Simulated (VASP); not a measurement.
Input of a VASP 6.6.1 run:

Contents of INCAR:

```
PREC = Accurate
ENCUT = 500
EDIFF = 1E-6
ISMEAR = 0
SIGMA = 0.2
LREAL = F
LASPH = T
NELM = 120
ALGO = Normal
ISIF = 2
LWAVE = F
LCHARG = F
GGA = PE
NBANDS = 31
GGA_COMPAT = F
```

Contents of KPOINTS:

```
regular mesh
0
Gamma
  4 4 4
```

POSCAR

```
Hf4Te
1.0
   -3.7297812829      3.7297812829      2.0128125473
    3.7297812829     -3.7297812829      2.0128125473
    3.7297812829      3.7297812829     -2.0128125473
Hf Te
4 1
Direct
    0.5983913514      0.1933248292      0.7917161807
    0.1933248292      0.4016086486      0.5949334778
    0.4016086486      0.8066751708      0.2082838193
    0.8066751708      0.5983913514      0.4050665222
    0.0000000000      0.0000000000      0.0000000000
```

Potentials or basis: VASP PAW PBE potentials, release 64 (Hf_pv, Te).

Run with:

```sh
$ cat potpaw_PBE.64/Hf_pv/POTCAR potpaw_PBE.64/Te/POTCAR > POTCAR
$ mpirun -np 1 vasp_std > vasp.out
```

**Question.** Predict the pressure.

**Answer.** -0.6 GPa.

**Question.** What does it give for the largest force?

**Answer.** 0.048 eV/Å.

Forces in eV/Å, atoms in the order of the input:
```
Hf  -0.048  0.005  0.000
Hf  -0.005 -0.048  0.000
Hf   0.048 -0.005  0.000
Hf   0.005  0.048  0.000
Te   0.000  0.000  0.000
```

Caveat: the k points lie up to 0.44 Å⁻¹ apart.

Run time: the PBE single point behind this (5 atoms in its input) took 2.2 min of wall time on one MPI rank of Intel Xeon (Emerald Rapids). The host was shared, so the time is rough.
